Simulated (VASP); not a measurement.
BaTlN:

```xyz
3
Lattice="4.7845 0.0000 0.0000 -2.3923 4.1435 0.0000 0.0000 0.0000 3.9628" Properties=species:S:1:pos:R:3 pbc="T T T"
Ba    2.3923    1.3812    2.0560
Tl    0.0000    0.0000    3.8275
N     0.0000    0.0000    1.7029
```

The cell was generated, and may not be a known phase.

* Program: VASP 6.6.1
* Task: relaxation of cell and atoms
* Functional: PBE
* Potentials or basis: VASP PAW PBE potentials, release 64 (Ba_sv, Tl_d, N)
* Cutoff: 600 eV
* k mesh: 4 × 4 × 4
* Occupations: gaussian, width 0.15 eV
* Spin: no spin polarisation

At the start: pressure 15.9 GPa; volume 26.19 Å³/atom.

Task: How do energy, volume and symmetry change on relaxing?

Result: Over 27 steps the energy falls by 848.1 meV/atom and the volume is 31.12 Å³/atom (+18.8 %); space group P3m1 (No. 156, to 0.1 Å) before and after.

The path:
```
step  energy change (eV)  largest force (eV/Å)  pressure (GPa)  volume (Å³)
   1              0.0000                6.0481           15.90        78.56
   2             -1.6182                2.0716           -0.55       110.14
   3             -1.5353                2.6421            3.10        95.00
   4             -1.5858                2.4380            0.02       108.94
   5             -1.7904                0.8563           -3.24       112.00
   6             -1.8139                0.8544           -2.68       111.17
   7             -1.9744                0.8898           -1.15       102.86
   8             -2.0317                0.9478            0.86        95.41
   9             -2.1263                0.6476            0.74        94.73
  10             -2.1773                0.0726            0.84        93.67
  11             -2.1780                0.1386            0.81        93.78
  12             -2.1998                0.5126           -0.57        96.57
  13             -2.1998                0.5264           -0.60        96.65
  14             -2.2287                0.6246           -0.68        96.98
  15             -2.3430                0.7907           -1.04        97.79
  16             -2.4555                0.7885           -2.40        98.75
  17             -2.4628                0.7019           -1.78        98.46
  18             -2.4710                0.6433           -1.99        98.58
  19             -2.4997                0.5428           -1.36        96.77
  20             -2.5040                0.5522           -1.01        95.87
  21             -2.5223                0.4344           -0.70        94.71
  22             -2.5397                0.1883            0.11        92.20
  23             -2.5397                0.1926            0.14        92.10
  24             -2.5414                0.1131            0.24        92.19
  25             -2.5424                0.1007            0.40        92.34
  26             -2.5435                0.0629            0.25        92.70
  27             -2.5443                0.0189           -0.01        93.36
```

Final structure:
```xyz
3
Lattice="4.2224 0.0000 0.0000 -2.1112 3.6567 0.0000 0.0000 0.0000 6.0467" Properties=species:S:1:pos:R:3 pbc="T T T"
Ba    2.1112    1.2189    2.5030
Tl    0.0000    0.0000    5.5844
N     0.0000    0.0000    3.4884
```

Caveat: the volume moved by over 15 % at a fixed basis, so the end points are rough.

The PBE cell relaxation behind this (3 atoms in its input) took 8.4 min (wall time) on one MPI rank of Intel Xeon 8481C. Command: `mpirun -np 1 vasp_std > vasp.out`. The host was shared with other jobs, which can slow a run.
